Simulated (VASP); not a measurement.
Crystal: NaH.

```
CELL_PARAMETERS angstrom
0.00000 2.44000 2.44000
2.44000 0.00000 2.44000
2.44000 2.44000 0.00000
ATOMIC_POSITIONS crystal
Na 0.00000 0.00000 0.00000
H 0.50000 0.50000 0.50000
```

Base run:

* Program: VASP 6.6.1
* Functional: PBEsol
* Potentials or basis: VASP PAW PBE potentials, release 64 (Na_pv, H)
* Cutoff: 500 eV
* k mesh: 10 × 10 × 10
* Occupations: gaussian, width 0.01 eV
* Spin: no spin polarisation

Its results: band gap on the k mesh 3.54 eV (least direct gap 4.40 eV); pressure -1.2 GPa.

After a change of settings the same cell gave: band gap on the k mesh 3.73 eV (least direct gap 4.55 eV); pressure -0.7 GPa. Which change was it?
A. functional from PBEsol to PBE; occupations from gaussian, width 0.01 eV to fermi-dirac, width 0.02 eV
B. cutoff from 500 eV to 520 eV; k mesh from 10 × 10 × 10 to 6 × 6 × 6; occupations from gaussian, width 0.01 eV to fermi-dirac, width 0.05 eV
C. functional from PBEsol to HSE06; cutoff from 500 eV to 400 eV; k mesh from 10 × 10 × 10 to 6 × 6 × 6
D. functional from PBEsol to PBE0; cutoff from 500 eV to 400 eV; k mesh from 10 × 10 × 10 to 6 × 6 × 6

A.

Caveats: the PAW data sets were made with another functional, which shifts forces and pressure a little (at least some runs).

Time and hardware: 7 timed runs behind this (inputs of 2 atoms) took 4.2 s to 3.6 min of wall time each (median 11 s), on one MPI rank of AMD EPYC 7R13 (Zen 3) or AMD EPYC 9R45 (Zen 5). Of these: PBEsol single point (2 runs), 4.2 to 10 s each; HSE06 single point, 3.6 min. The times give a sense of scale, and aren't a controlled comparison. The hosts were shared with other jobs.
